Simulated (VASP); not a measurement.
# Ga10SiO18 (a cell with a defect) in VASP: further runs

The runs below take Ga10SiO18 (a cell with a defect) through single point, with PBE.

Program: VASP 6.6.1. These are calculated values, not measurements. Logs are shortened: lines on timing, memory, paths and dates and some standing lists are left out, and cuts for length are marked.

### Step 1. The cell of the first run

The cell holds a defect, 29 atoms: a = 9.250 Å, b = 5.877 Å, c = 6.416 Å, α = 103.29°, β = 103.90°, γ = 90.00°.

### Step 2. Single point, PBE

INCAR reads:

```
SYSTEM = Ga10SiO18
PREC = Accurate
ENCUT = 520
EDIFF = 1E-6
ISMEAR = -1
SIGMA = 0.01
LREAL = .FALSE.
LASPH = .TRUE.
NELM = 120
ALGO = Normal
ISIF = 2
LWAVE = .FALSE.
LCHARG = .FALSE.
GGA = PE
NBANDS = 141
NELECT = 244.0
GGA_COMPAT = .FALSE.
```

KPOINTS reads:

```
Automatic mesh
0
Gamma
  1 1 1
  0.25 0.25 0.25
```

POSCAR reads:

```
Ga10SiO18
1.0
    0.0000000000      9.2496621800      0.0000000000
   -1.3977182400      0.0000000000      5.7085775500
    6.2279771500     -1.5416103600      0.0067278600
Si Ga O
1 10 18
Direct
    0.3658338365      0.7196469068      0.7864051987
    0.2136746098      0.3242376028      0.2928865613
    0.3054251441      0.2226856087      0.8271476617
    0.0442168142      0.7861657203      0.1519084197
    0.5549734224      0.3191230137      0.3275228871
    0.6371631735      0.1754657409      0.8155952638
    0.3697228044      0.8079379822      0.2488716026
    0.7732724621      0.6720274817      0.6759957475
    0.8954593540      0.3228510162      0.3159900409
    0.9536338251      0.1934362668      0.7907521623
    0.7068408680      0.7939111000      0.1774587477
    0.2026540427      0.7582823343      0.0110718213
    0.1544649423      0.2438293147      0.9650094302
    0.2992682968      0.4544337739      0.6687952242
    0.0613937303      0.5479237054      0.3051544525
    0.0649060869      0.1022000908      0.3185048505
    0.2908452227      0.9129317727      0.6635360553
    0.4887515192      0.7558932923      0.0247510289
    0.4986085750      0.2563320416      0.9934305828
    0.6280238638      0.3988365701      0.6479786376
    0.3879230895      0.5354597089      0.3311196802
    0.3875316080      0.1220565123      0.3455681615
    0.5922196170      0.8593664088      0.6899982131
    0.8422144626      0.7408626800      0.0038552295
    0.8321015942      0.2517357317      0.9934888126
    0.9273631419      0.4228859422      0.6315238961
    0.7129402130      0.5604134332      0.3284040754
    0.7158371053      0.1059470012      0.2949418426
    0.9003341372      0.8982898235      0.6342105913
```

Potentials or basis: VASP PAW PBE potentials, release 64 (Si, Ga_d, O).

Command:

```bash
$ cat potpaw_PBE.64/Si/POTCAR potpaw_PBE.64/Ga_d/POTCAR potpaw_PBE.64/O/POTCAR > POTCAR
$ mpirun -np 1 vasp_std > vasp.out
```

OUTCAR:

```text
SYSTEM = Ga10SiO18
   PREC = Accurate
   ENCUT = 520
   EDIFF = 1E-6
   ISMEAR = -1
   LREAL = .FALSE.
   LASPH = .TRUE.
   NELM = 120
   ISIF = 2
   GGA = PE
   NELECT = 244.0

 ion  position               nearest neighbor table
   1  0.366  0.720  0.786-  17 1.59  14 1.62  18 1.64  12 2.30  23 2.51   7 2.88   3 2.97
   2  0.214  0.324  0.293-  15 1.93  16 1.96  21 1.97  13 1.98  22 2.01  14 2.29
   3  0.305  0.223  0.827-  13 1.81  19 1.83  17 1.87  14 1.87   1 2.97
   4  0.044  0.786  0.152-  24 1.87  15 1.87  12 1.89  16 1.90
   5  0.555  0.319  0.328-  20 1.95  28 1.96  22 1.98  21 2.00  19 2.03  27 2.03
   6  0.637  0.175  0.816-  23 1.85  20 1.87  25 1.88  19 1.90
   7  0.370  0.808  0.249-  21 1.79  22 1.80  12 1.86  18 1.98   1 2.88
   8  0.773  0.672  0.676-  29 1.88  24 1.99  23 2.01  20 2.04  26 2.06  27 2.11
   9  0.895  0.323  0.316-  26 1.92  25 1.95  16 2.03  15 2.05  28 2.05  27 2.20
  10  0.954  0.193  0.791-  29 1.79  26 1.85  25 1.89  13 1.91
  11  0.707  0.794  0.177-  28 1.81  27 1.85  24 1.85  18 2.01
  12  0.203  0.758  0.011-   7 1.86   4 1.89   1 2.30
  13  0.154  0.244  0.965-   3 1.81  10 1.91   2 1.98
  14  0.299  0.454  0.669-   1 1.62   3 1.87   2 2.29
  15  0.061  0.548  0.305-   4 1.87   2 1.93   9 2.05
  16  0.065  0.102  0.319-   4 1.90   2 1.96   9 2.03
  17  0.291  0.913  0.664-   1 1.59   3 1.87
  18  0.489  0.756  0.025-   1 1.64   7 1.98  11 2.01
  19  0.499  0.256  0.993-   3 1.83   6 1.90   5 2.03
  20  0.628  0.399  0.648-   6 1.87   5 1.95   8 2.04
  21  0.388  0.535  0.331-   7 1.79   2 1.97   5 2.00
  22  0.388  0.122  0.346-   7 1.80   5 1.98   2 2.01
  23  0.592  0.859  0.690-   6 1.85   8 2.01   1 2.51
  24  0.842  0.741  0.004-  11 1.85   4 1.87   8 1.99
  25  0.832  0.252  0.993-   6 1.88  10 1.89   9 1.95
  26  0.927  0.423  0.632-  10 1.85   9 1.92   8 2.06
  27  0.713  0.560  0.328-  11 1.85   5 2.03   8 2.11   9 2.20
  28  0.716  0.106  0.295-  11 1.81   5 1.96   9 2.05
  29  0.900  0.898  0.634-  10 1.79   8 1.88

  LATTYP: Found a triclinic cell.
 ALAT       =     5.8771994966
 B/A-ratio  =     1.6412011407
 C/A-ratio  =     2.7541529852
 COS(alpha) =     0.0064926560
 COS(beta)  =     0.5439765005
 COS(gamma) =     0.7621873503

  Lattice vectors:

 A1 = (   1.3977182400,   0.0000000000,  -5.7085775500)
 A2 = (   7.6256953900,  -1.5416103600,  -5.7018496900)
 A3 = (  -9.6605178200,  -6.1664414600, -11.4306108200)

Analysis of symmetry for initial positions (statically):
=====================================================================
 Subroutine PRICEL returns:
 Original cell was already a primitive cell.

 Routine SETGRP: Setting up the symmetry group for a
 triclinic supercell.

 Subroutine GETGRP returns: Found  1 space group operations
 (whereof  1 operations were pure point group operations)
 out of a pool of  2 trial point group operations.

The static configuration has the point symmetry C_1 .

Analysis of symmetry for dynamics (positions and initial velocities):
=====================================================================
 Subroutine PRICEL returns:
 Original cell was already a primitive cell.

 Routine SETGRP: Setting up the symmetry group for a
 triclinic supercell.

 Subroutine GETGRP returns: Found  1 space group operations
 (whereof  1 operations were pure point group operations)
 out of a pool of  2 trial point group operations.

The dynamic configuration has the point symmetry C_1 .

 Subroutine INISYM returns: Found  1 space group operations
 (whereof  1 operations are pure point group operations),
 and found     1 'primitive' translations

----------------------------------------------------------------------------------------

                                     Primitive cell

  volume of cell :     328.9392

  direct lattice vectors                    reciprocal lattice vectors
     0.000000000  9.249662180  0.000000000     0.026753887  0.108112056  0.006550563
    -1.397718240  0.000000000  5.708577550    -0.000189185  0.000000000  0.175128666
     6.227977150 -1.541610360  0.006727860     0.160523321  0.000000000  0.039303377

  length of vectors
     9.249662180  5.877199497  6.415941641     0.111565663  0.175128768  0.165264914

  position of ions in fractional coordinates (direct lattice)
     0.365833837  0.719646907  0.786405199
     0.213674610  0.324237603  0.292886561
     0.305425144  0.222685609  0.827147662
     0.044216814  0.786165720  0.151908420
     0.554973422  0.319123014  0.327522887
     0.637163173  0.175465741  0.815595264
[... 21 lines left out ...]
     0.715837105  0.105947001  0.294941843
     0.900334137  0.898289824  0.634210591

  ion indices of the primitive-cell ions
   primitive index   ion index
                 1           1
                 2           2
                 3           3
                 4           4
                 5           5
                 6           6
[... 21 lines left out ...]
                28          28
                29          29

----------------------------------------------------------------------------------------

 KPOINTS: Automatic mesh

Automatic generation of k-mesh.
 Grid dimensions read from file:
 generate k-points for:    1    1    1

 Generating k-lattice:

  Cartesian coordinates                     Fractional coordinates (reciprocal lattice)
     0.026753887  0.108112056  0.006550563     1.000000000  0.000000000  0.000000000
    -0.000189185  0.000000000  0.175128666     0.000000000  1.000000000  0.000000000
     0.160523321  0.000000000  0.039303377     0.000000000 -0.000000000  1.000000000

  Length of vectors
     0.111565663  0.175128768  0.165264914

  Shift w.r.t. Gamma in fractional coordinates (k-lattice)
     0.250000000  0.250000000  0.250000000

 Subroutine IBZKPT returns following result:
 ===========================================

 Found      1 irreducible k-points:

 Following reciprocal coordinates:
            Coordinates               Weight
  0.250000  0.250000  0.250000      2.000000
   k-points           NKPTS =      1   k-points in BZ     NKDIM =      1   number of bands    NBANDS=    141
   number of dos      NEDOS =    301   number of ions     NIONS =     29
   total plane-waves  NPLWV = 161280
   dimension x,y,z NGX =    70 NGY =   48 NGZ =   48
   dimension x,y,z NGXF=   140 NGYF=   96 NGZF=   96
   ions per type =               1  10  18
   NGX,Y,Z   is equivalent  to a cutoff of  12.58, 13.58, 12.44 a.u.
   NGXF,Y,Z  is equivalent  to a cutoff of  25.16, 27.16, 24.87 a.u.
 SYSTEM =  Ga10SiO18
   PREC   = accura    normal or accurate (medium, high low for compatibility)
   ISTART =      0    job   : 0-new  1-cont  2-samecut
   ICHARG =      2    charge: 1-file 2-atom 10-const
   ISPIN  =      1    spin polarized calculation?
   LNONCOLLINEAR =      F non collinear calculations
   LSORBIT =      F    spin-orbit coupling
   LASPH  =      T    aspherical Exc in radial PAW
   ENCUT  =  520.0 eV  38.22 Ry    6.18 a.u.  17.20 10.93 11.93*2*pi/ulx,y,z
   NELM   =    120;   NELMIN=  2; NELMDL= -5     # of ELM steps
   EDIFF  = 0.1E-05   stopping-criterion for ELM
   LREAL  =      F    real-space projection
   EDIFFG = 0.1E-04   stopping-criterion for IOM
   NSW    =      0    number of steps for IOM
   IBRION =     -1    ionic relax: 0-MD 1-quasi-New 2-CG
   NFREE  =      0    steps in history (QN), initial steepest desc. (CG)
   ISIF   =      2    stress and relaxation
   ISYM   =      2    0-nonsym 1-usesym 2-fastsym
   POTIM  = 0.5000    time-step for ionic-motion
   TEBEG  =    0.0;   TEEND  =   0.0 temperature during run
   PSTRESS=    0.0 pullay stress
   NELECT =     244.0000    total number of electrons
   NUPDOWN=      -1.0000    fix difference up-down
   EMIN   =  10.00;   EMAX   =-10.00  energy-range for DOS
   EFERMI =   0.00;   METHOD = LEGACY
   ISMEAR =    -1;   SIGMA  =   0.01  broadening in eV -4-tet -1-fermi 0-gaus
   EFERMI_NEDOS =   21; number of points for ismear=-14 and -15
   IALGO  =     38    algorithm
   IMIX   =      4    mixing-type and parameters
     AMIX     =   0.40;   BMIX     =  1.00
     AMIX_MAG =   1.60;   BMIX_MAG =  1.00
  volume/ion in A,a.u.               =      11.34        76.54
  Fermi-wavevector in a.u.,A,eV,Ry     =   1.481948  2.800475 29.880695  2.196169
  Thomas-Fermi vector in A             =   2.595795
   LORBIT       =      0    0 simple, 1 ext, 2 COOP (PROOUT), +10 PAW based schemes
   GGA     = PE    functional components
   LHFCALC =     F    Hartree Fock is set to
   AEXX    =    0.0000 exact exchange contribution
   IVDW    =     0    specifies the selected vdW correction
   LEPSILON=     F    determine dielectric tensor
   LRPA    =     F    only Hartree local field effects (RPA)
 non-spin polarized calculation
  energy-cutoff  :      520.00
  volume of cell :      328.94
 maximum number of plane-waves:      8866
 NGX is ok and might be reduce to    70
   NGX = 35   NGY = 21   NGZ = 23

 number of electron     244.0000000 magnetization

 Free energy of the ion-electron system (eV)
  ---------------------------------------------------
  ext. energy  EPLUGINS =         0.00000000
  ---------------------------------------------------
  free energy    TOTEN  =      -165.12415597 eV

  energy without entropy =     -165.12415597  energy(sigma->0) =     -165.12415597

 E-fermi :   3.8480     XC(G=0): -11.0688

 val. band max:        3.5243022157   @ k =   0.2500   0.2500   0.2500
 cond. band min:       7.0235857134   @ k =   0.2500   0.2500   0.2500
 fundamental gap:      3.4992834977
 Fermi energy:         3.8479996464

 k-point     1 :       0.2500    0.2500    0.2500
  band No.  band energies     occupation
      1     -16.5260      2.00000
      2     -15.7856      2.00000
      3     -15.4241      2.00000
      4     -15.1699      2.00000
      5     -15.0518      2.00000
      6     -14.7848      2.00000
[... 126 lines left out ...]
    133      10.4246      0.00000
    134      10.5616      0.00000
 [bands above 134 left out]

------------------------ aborting loop because EDIFF is reached ----------------------------------------

  FORCE on cell =-STRESS in cart. coord.  units (eV):
  Direction    XX          YY          ZZ          XY          YZ          ZX
  --------------------------------------------------------------------------------------
  -------------------------------------------------------------------------------------
  Total       23.3004634     17.5930890     26.7505182      2.1657587     -1.2881654     -0.2512571
  in kB      113.4904975     85.6913609    130.2948170     10.5488476     -6.2743186     -1.2238078
  external PRESSURE =     109.8255584 kB  Pullay stress =       0.0000000 kB

 VOLUME and BASIS-vectors are now :
 -----------------------------------------------------------------------------
  energy-cutoff  :      520.00
  volume of cell :      328.94
      direct lattice vectors                 reciprocal lattice vectors
     0.000000000  9.249662180  0.000000000     0.026753887  0.108112056  0.006550563
    -1.397718240  0.000000000  5.708577550    -0.000189185  0.000000000  0.175128666
     6.227977150 -1.541610360  0.006727860     0.160523321  0.000000000  0.039303377

 POSITION                                       TOTAL-FORCE (eV/Angst)
 -----------------------------------------------------------------------------------
      3.89185      2.17151      4.11345         0.006034      0.014239     -0.011167
      1.37090      1.52490      1.85291         0.038044     -0.000411      0.003026
      4.84020      1.54994      1.27678        -0.025240     -0.018334     -0.002147
     -0.15276      0.17481      4.48891         0.005608     -0.006458      0.002655
      1.59376      4.62840      1.82394        -0.012127      0.003406     -0.001586
      4.83426      4.63621      1.00715        -0.004686      0.001576      0.010148
[... 21 lines left out ...]
      1.68881      6.16657      0.60679         0.006066     -0.002760      0.001270
      2.69429      7.35008      5.13222        -0.027721      0.019678     -0.006927
 -----------------------------------------------------------------------------------
    total drift:                               -0.001666      0.000197     -0.000438

  FREE ENERGIE OF THE ION-ELECTRON SYSTEM (eV)
  ---------------------------------------------------
  free  energy   TOTEN  =      -165.1241559738 eV

  energy  without entropy=     -165.1241559738  energy(sigma->0) =     -165.12415597
```

Run time: 2.3 min. Hardware: 1 thread of Intel Xeon 8259CL, shared host; peak memory 0.38 GiB.

What came out:

```
Free energy   : -165.1242 eV
Largest force : 0.079 eV/Å
```

Forces in eV/Å, atoms in the order of the input:
```
Si   0.006  0.014 -0.011
Ga   0.038  0.000  0.003
Ga  -0.025 -0.018 -0.002
Ga   0.006 -0.006  0.003
Ga  -0.012  0.003 -0.002
Ga  -0.005  0.002  0.010
Ga   0.066  0.002  0.012
Ga   0.012  0.010 -0.007
Ga  -0.003 -0.003  0.007
Ga  -0.008  0.017 -0.004
Ga   0.006 -0.003  0.000
O   -0.072  0.020 -0.014
O    0.002 -0.006  0.001
O   -0.031 -0.010 -0.045
O    0.009 -0.011  0.017
O    0.021 -0.004 -0.013
O   -0.066 -0.019  0.040
O    0.011  0.035  0.000
O    0.019  0.005  0.009
O    0.019 -0.010  0.015
O    0.009  0.012  0.012
O    0.015  0.000 -0.004
O   -0.012 -0.052 -0.038
O   -0.015 -0.003 -0.008
O    0.019  0.000  0.011
O    0.019  0.009  0.020
O   -0.006  0.000 -0.007
O    0.006 -0.003  0.001
O   -0.028  0.020 -0.007
```

Caveat: the k points lie up to 1.10 Å⁻¹ apart, too coarse for converged energies, forces and pressures; the cell carries a net charge on a neutralising background, which shifts energy and pressure; the cell is charged against a uniform background, so pressure and absolute levels hang on convention.

### Step 3. Single point, PBE

INCAR reads:

```
SYSTEM = Ga10SiO18
ALGO = Normal
EDIFF = 1E-6
ENCUT = 520
GGA = PE
GGA_COMPAT = .False.
ISIF = 2
ISMEAR = -1
LASPH = .True.
LCHARG = .False.
LREAL = .False.
LWAVE = .False.
NBANDS = 141
NELECT = 244.0
NELM = 120
PREC = Accurate
SIGMA = 0.01
```

KPOINTS is that of step 2.

POSCAR reads:

```
Ga10SiO18
1.0
    0.0000000000      9.2496621800      0.0000000000
   -1.3977182400      0.0000000000      5.7085775500
    6.2279771500     -1.5416103600      0.0067278600
Si Ga O
1 10 18
Direct
    0.4421609968      0.6821975306      0.6782977570
    0.2163031147      0.3193883705      0.3172953117
    0.3076050368      0.1983488200      0.8037294683
    0.0371933309      0.7869425437      0.1987945552
    0.5542618549      0.3240432663      0.3173200762
    0.6348309810      0.1969622724      0.8213003416
    0.3579874317      0.7990724875      0.1708919550
    0.7931677290      0.6855405489      0.6902065351
    0.8914652741      0.3165098071      0.3289635593
    0.9658385481      0.1984811171      0.8143972843
    0.6930217689      0.7914774327      0.1717776765
    0.1672121757      0.7460719339      0.0246003392
    0.1672773781      0.2452801281      0.9728750384
    0.3127316930      0.4371825942      0.6454143921
    0.0544633293      0.5297505063      0.3218189305
    0.0610172668      0.1050771912      0.3477636887
    0.3179316299      0.8912214628      0.6592237569
    0.4944469568      0.7346438410     -0.0153597069
    0.4984548056      0.2639424502      0.9943806838
    0.6009826156      0.4392539469      0.6594637640
    0.4055056032      0.5845235068      0.3641917934
    0.3888897632      0.1169514386      0.3102982096
    0.6031555272      0.8688511770      0.6909592046
    0.8393796819      0.7466297438      0.0174210677
    0.8287891247      0.2482994816      0.9966249980
    0.9137509307      0.4182379808      0.6453838474
    0.7161353998      0.5640949913      0.3388888250
    0.7112447963      0.1056740213      0.3119349125
    0.9115209406      0.9088684944      0.6411722420
```

Potentials or basis: VASP PAW PBE potentials, release 64 (Si, Ga_d, O).

Command:

```bash
$ cat potpaw_PBE.64/Si/POTCAR potpaw_PBE.64/Ga_d/POTCAR potpaw_PBE.64/O/POTCAR > POTCAR
$ mpirun -np 1 vasp_std > vasp.out
```

It took 2.2 min on 1 thread of Intel Xeon 8259CL, shared host; peak memory 0.38 GiB.

Results (log left out):

| Quantity | Value |
| --- | --- |
| Free energy | -167.0747 eV |
| Largest force | 0.048 eV/Å |

Forces on the atoms (eV/Å):
```
Si   0.011 -0.005 -0.041
Ga  -0.008  0.006  0.007
Ga  -0.018 -0.020 -0.007
Ga   0.020 -0.003  0.003
Ga  -0.010  0.001 -0.006
Ga  -0.006  0.005 -0.001
Ga  -0.007 -0.010 -0.002
Ga   0.006  0.011 -0.006
Ga  -0.001  0.000  0.001
Ga  -0.009  0.018 -0.003
Ga   0.012  0.005  0.003
O   -0.046  0.001 -0.013
O    0.021 -0.001  0.010
O    0.012  0.010  0.021
O    0.004 -0.006  0.017
O    0.022 -0.003 -0.013
O   -0.019 -0.017  0.011
O   -0.036  0.005 -0.013
O    0.016 -0.003  0.014
O    0.001 -0.015  0.039
O    0.008  0.002  0.005
O    0.020  0.009 -0.008
O   -0.009 -0.014 -0.020
O   -0.012 -0.006 -0.005
O    0.022  0.004  0.011
O    0.020  0.003  0.005
O    0.003  0.000  0.000
O    0.016  0.002 -0.003
O   -0.032  0.021 -0.001
```

Levels at points of the mesh, in eV from the Fermi level:
```tsv
k point	band 118	band 119	band 120	band 121	band 122	band 123	band 124	band 125	band 126	band 127
(0.25, 0.25, 0.25)	-0.89	-0.76	-0.70	-0.46	-0.29	3.34	4.03	4.49	4.93	5.01
```

Caveat: the k points lie up to 1.10 Å⁻¹ apart, too coarse for converged energies, forces and pressures; the cell carries a net charge on a neutralising background, which shifts energy and pressure; the cell is charged against a uniform background, so pressure and absolute levels hang on convention.
